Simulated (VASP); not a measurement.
# KCoF3 (Pm-3m) in VASP: further runs

KCoF3 is run at these levels: LDA+U; tasks: single point.

Program: VASP 6.6.1. These are calculated values, not measurements. Logs are shortened: lines on timing, memory, paths and dates and some standing lists are left out, and cuts for length are marked.

## (1) The cell of the first run

It takes space group Pm-3m (No. 221, cubic). Conventional cell: a = 4.071 Å, b = 4.071 Å, c = 4.071 Å, α = 90.00°, β = 90.00°, γ = 90.00°. K (site symmetry m-3m) has 12 F at 2.88 Å and 8 Co at 3.53 Å within 3.8 Å. Within 2.7 Å of Co (site symmetry m-3m) lie 6 F at 2.04 Å. F (site symmetry 4/mmm) has 2 Co at 2.04 Å within 2.7 Å.

## (2) Single point, LDA+U, collinear spin, ferromagnetic start

INCAR reads:

```
SYSTEM = KCoF3
ALGO     = Normal         ! electronic algorithm
EDIFF    = 1E-7           ! SCF threshold, eV
ENCUT    = 520            ! plane-wave cutoff, eV
ISIF     = 2              ! what is computed and relaxed
ISMEAR   = 0              ! smearing method
ISPIN    = 2              ! spin polarisation
LASPH    = .True.         ! aspherical terms in the spheres
LCHARG   = .False.        ! write CHGCAR
LDAU     = .True.         ! DFT+U
LDAUJ    = 0 0 0        
LDAUL    = -1 2 -1        ! shell
LDAUPRINT= 1            
LDAUTYPE = 2            
LDAUU    = 0 3 0          ! U, eV
LMAXMIX  = 4              ! l up to which the mixer works
LORBIT   = 11             ! projections on sites
LREAL    = .False.        ! projectors in reciprocal space
LWAVE    = .False.        ! write WAVECAR
MAGMOM   = 0 2.85 0.08 0.08 0.08 ! initial moments
NBANDS   = 32             ! bands
NELM     = 150            ! most SCF steps
PREC     = Accurate       ! precision mode
SIGMA    = 0.05           ! smearing width, eV
```

KPOINTS reads:

```
k-points
0
Gamma
  5 5 5
  0 0 0
```

POSCAR reads:

```
KCoF3
1.0
    4.0709990000      0.0000000000      0.0000000000
    0.0000000000      4.0709990000      0.0000000000
    0.0000000000      0.0000000000      4.0709990000
K Co F
1 1 3
Direct
    0.0000000000      0.0000000000      0.0000000000
    0.5000000000      0.5000000000      0.5000000000
    0.0000000000      0.5000000000      0.5000000000
    0.5000000000      0.0000000000      0.5000000000
    0.5000000000      0.5000000000      0.0000000000
```

Potentials or basis: VASP PAW LDA potentials, release 64 (K_sv, Co, F).

The run is started by

```bash
$ cat potpaw_LDA.64/K_sv/POTCAR potpaw_LDA.64/Co/POTCAR potpaw_LDA.64/F/POTCAR > POTCAR
$ mpirun -np 1 vasp_std > vasp.out
```

OUTCAR:

```text
SYSTEM = KCoF3
   EDIFF = 1E-7
   ENCUT = 520
   ISIF = 2
   ISMEAR = 0
   ISPIN = 2
   LASPH = .True.
   LORBIT = 11
   LREAL = .False.
   NELM = 150
   PREC = Accurate

 ion  position               nearest neighbor table
   1  0.000  0.000  0.000-
   2  0.500  0.500  0.500-   3 2.04   4 2.04   5 2.04   5 2.04   4 2.04   3 2.04
   3  0.000  0.500  0.500-   2 2.04   2 2.04
   4  0.500  0.000  0.500-   2 2.04   2 2.04
   5  0.500  0.500  0.000-   2 2.04   2 2.04

  LATTYP: Found a simple cubic cell.
 ALAT       =     4.0709990000

  Lattice vectors:

 A1 = (   4.0709990000,   0.0000000000,   0.0000000000)
 A2 = (   0.0000000000,   4.0709990000,   0.0000000000)
 A3 = (   0.0000000000,   0.0000000000,   4.0709990000)

Analysis of symmetry for initial positions (statically):
=====================================================================
 Subroutine PRICEL returns:
 Original cell was already a primitive cell.

 Routine SETGRP: Setting up the symmetry group for a
 simple cubic supercell.

 Subroutine GETGRP returns: Found 48 space group operations
 (whereof 48 operations were pure point group operations)
 out of a pool of 48 trial point group operations.

The static configuration has the point symmetry O_h .

Analysis of symmetry for dynamics (positions and initial velocities):
=====================================================================
 Subroutine PRICEL returns:
 Original cell was already a primitive cell.

 Routine SETGRP: Setting up the symmetry group for a
 simple cubic supercell.

 Subroutine GETGRP returns: Found 48 space group operations
 (whereof 48 operations were pure point group operations)
 out of a pool of 48 trial point group operations.

The dynamic configuration has the point symmetry O_h .

Analysis of structural, dynamic, and magnetic symmetry:
=====================================================================
 Subroutine PRICEL returns:
 Original cell was already a primitive cell.

 Routine SETGRP: Setting up the symmetry group for a
 simple cubic supercell.

 Subroutine GETGRP returns: Found 48 space group operations
 (whereof 48 operations were pure point group operations)
 out of a pool of 48 trial point group operations.

The overall configuration has the point symmetry O_h .

 Subroutine INISYM returns: Found 48 space group operations
[... 161 lines left out ...]
  o =  1.0155  v =  0.0000  0.0000 -0.9999 -0.0000  0.0169  0.0000  0.0000  0.0000  0.0000  0.0000      0.0000  0.0000  0.0000  0.0000  0.0000  0.0000  0.0000  0.0000  0.0000  0.0000
  o =  1.0155  v =  0.0000 -0.0000  0.0169 -0.0000  0.9999  0.0000  0.0000  0.0000  0.0000  0.0000      0.0000  0.0000  0.0000  0.0000  0.0000  0.0000  0.0000  0.0000  0.0000  0.0000

 number of electron      38.9999965 magnetization       2.9999996

 Free energy of the ion-electron system (eV)
  ---------------------------------------------------
  ext. energy  EPLUGINS =         0.00000000
  ---------------------------------------------------
  free energy    TOTEN  =       -25.42686988 eV

  energy without entropy =      -25.41340286  energy(sigma->0) =      -25.42013637

 E-fermi :   1.6184     XC(G=0): -10.5183

 val. band max:        1.6165556786   @ k =   0.4000   0.2000   0.0000
 cond. band min:       1.6224812522   @ k =   0.4000   0.4000   0.2000
 fundamental gap:      0.0059255736
 Fermi energy:         1.6184060881

 spin component 1

 k-point     1 :       0.0000    0.0000    0.0000
  band No.  band energies     occupation
      1     -26.7724      1.00000
      2     -21.3849      1.00000
      3     -20.8440      1.00000
      4     -20.8440      1.00000
      5     -10.5024      1.00000
      6     -10.5024      1.00000
[... 329 lines left out ...]
     30      13.4302      0.00000
     31      13.4302      0.00000
 Fermi energy:         1.6184060881

 spin component 2

 k-point     1 :       0.0000    0.0000    0.0000
  band No.  band energies     occupation
      1     -26.7724      1.00000
      2     -21.2285      1.00000
      3     -20.6261      1.00000
      4     -20.6261      1.00000
      5     -10.5019      1.00000
      6     -10.5019      1.00000
[... 329 lines left out ...]
     30      13.5148      0.00000
     31      13.5148      0.00000
 [bands above 31 left out]

------------------------ aborting loop because EDIFF is reached ----------------------------------------

  FORCE on cell =-STRESS in cart. coord.  units (eV):
  Direction    XX          YY          ZZ          XY          YZ          ZX
  --------------------------------------------------------------------------------------
  -------------------------------------------------------------------------------------
  Total       -3.2177738     -3.2177738     -3.2177738      0.0000000     -0.0000000      0.0000000
  in kB      -76.4122701    -76.4122701    -76.4122701      0.0000000     -0.0000000      0.0000000
  external PRESSURE =     -76.4122701 kB  Pullay stress =       0.0000000 kB

 VOLUME and BASIS-vectors are now :
 -----------------------------------------------------------------------------
  energy-cutoff  :      520.00
  volume of cell :       67.47
      direct lattice vectors                 reciprocal lattice vectors
     4.070999000  0.000000000  0.000000000     0.245639952  0.000000000  0.000000000
     0.000000000  4.070999000  0.000000000     0.000000000  0.245639952  0.000000000
     0.000000000  0.000000000  4.070999000     0.000000000  0.000000000  0.245639952

 POSITION                                       TOTAL-FORCE (eV/Angst)
 -----------------------------------------------------------------------------------
      0.00000      0.00000      0.00000         0.000000      0.000000      0.000000
      2.03550      2.03550      2.03550         0.000000      0.000000      0.000000
      0.00000      2.03550      2.03550         0.000000      0.000000      0.000000
      2.03550      0.00000      2.03550         0.000000      0.000000      0.000000
      2.03550      2.03550      0.00000         0.000000      0.000000      0.000000
 -----------------------------------------------------------------------------------
    total drift:                                0.000000      0.000000     -0.000000

  FREE ENERGIE OF THE ION-ELECTRON SYSTEM (eV)
  ---------------------------------------------------
  free  energy   TOTEN  =       -25.4268698811 eV

  energy  without entropy=      -25.4134028614  energy(sigma->0) =      -25.42013637

 total charge

# of ion       s       p       d       tot
------------------------------------------
    1        1.951   5.562   0.023   7.536
    2        0.265   0.343   7.134   7.743
    3        1.722   4.333   0.000   6.055
    4        1.722   4.333   0.000   6.055
    5        1.722   4.333   0.000   6.055
--------------------------------------------------
tot          7.383  18.904   7.157  33.444

 magnetization (x)

# of ion       s       p       d       tot
------------------------------------------
    1       -0.000  -0.000  -0.000  -0.001
    2        0.014   0.015   2.720   2.749
    3        0.005   0.073   0.000   0.078
    4        0.005   0.073   0.000   0.078
    5        0.005   0.073   0.000   0.078
--------------------------------------------------
tot          0.031   0.233   2.719   2.983
```

Run time: 58 s. Hardware: 1 thread of Oxide Virtual Turin-like, shared host; peak memory 0.14 GiB.

What came out:

```
Free energy                                           : -25.4269 eV
Pressure                                              : -7.6 GPa
Band gap on the k mesh                                : zero (filled and empty bands overlap)
Net moment                                            : 3.00 μB per cell
Site moments                                          : K -0.00; Co +2.75; F +0.08 μB
Valence electrons inside the program's atomic spheres : K 7.54; Co 7.74; F 6.05
```

Eigenvalues of the final occupation matrices:
```csv
site,spin,trace,eigenvalues
site 2 d,1,4.94,0.97 0.97 0.97 1.02 1.02
site 2 d,2,2.22,0.11 0.11 0.66 0.66 0.66
```

Caveat: the cell stands under tension; a cell with one magnetic atom can't hold antiferromagnetic order, which such compounds often take.

## (3) Single point, LDA+U, collinear spin, ferromagnetic start

INCAR reads:

```
ALGO = Normal
EDIFF = 1E-7
ENCUT = 520
ISIF = 2
ISMEAR = 0
ISPIN = 2
LASPH = T
LCHARG = F
LDAU = T
LDAUJ = 0 0 0
LDAUL = -1 2 -1
LDAUPRINT = 1
LDAUTYPE = 2
LDAUU = 0 3 0
LMAXMIX = 4
LORBIT = 11
LREAL = F
LWAVE = F
MAGMOM = 0 3 0 0 0
NBANDS = 32
NELM = 150
PREC = Accurate
SIGMA = 0.05
```

KPOINTS reads:

```
k-points
0
Gamma
  5 5 5
```

POSCAR is that of step 2.

Potentials or basis: VASP PAW LDA potentials, release 64 (K_sv, Co, F).

The run is started by

```bash
$ cat potpaw_LDA.64/K_sv/POTCAR potpaw_LDA.64/Co/POTCAR potpaw_LDA.64/F/POTCAR > POTCAR
$ mpirun -np 1 vasp_std > vasp.out
```

Wall time 63 s (1 thread of Oxide Virtual Turin-like, shared host); peak memory 0.14 GiB.

The run converged. Its results:

* Free energy: -25.4269 eV
* Pressure: -7.6 GPa
* Band gap on the k mesh: zero (filled and empty bands overlap)
* Net moment: 3.00 μB per cell
* Site moments: K -0.00; Co +2.75; F +0.08 μB
* Valence electrons inside the program's atomic spheres: K 7.54; Co 7.74; F 6.05

Levels at points of the mesh, in eV from the Fermi level:
Spin up:
```
           k point  band 17  band 18  band 19  band 20  band 21  band 22  band 23  band 24  band 25  band 26
(0.00, 0.00, 0.00)    -3.74    -3.74    -3.58    -3.58    -3.58     2.85     6.63     6.63     8.70     9.13
```
Spin down:
```csv
k point,band 15,band 16,band 17,band 18,band 19,band 20,band 21,band 22,band 23,band 24
"(0.00, 0.00, 0.00)",-3.59,-3.59,-0.61,-0.61,-0.61,1.90,1.90,3.10,6.65,6.65
```

Eigenvalues of the final occupation matrices:
```tsv
site	spin	trace	eigenvalues
site 2 d	1	4.94	0.97 0.97 0.97 1.02 1.02
site 2 d	2	2.22	0.11 0.11 0.66 0.66 0.66
```

Caveat: the cell stands under tension; a cell with one magnetic atom can't hold antiferromagnetic order, which such compounds often take.

(Part 1 of 2 ends here.)
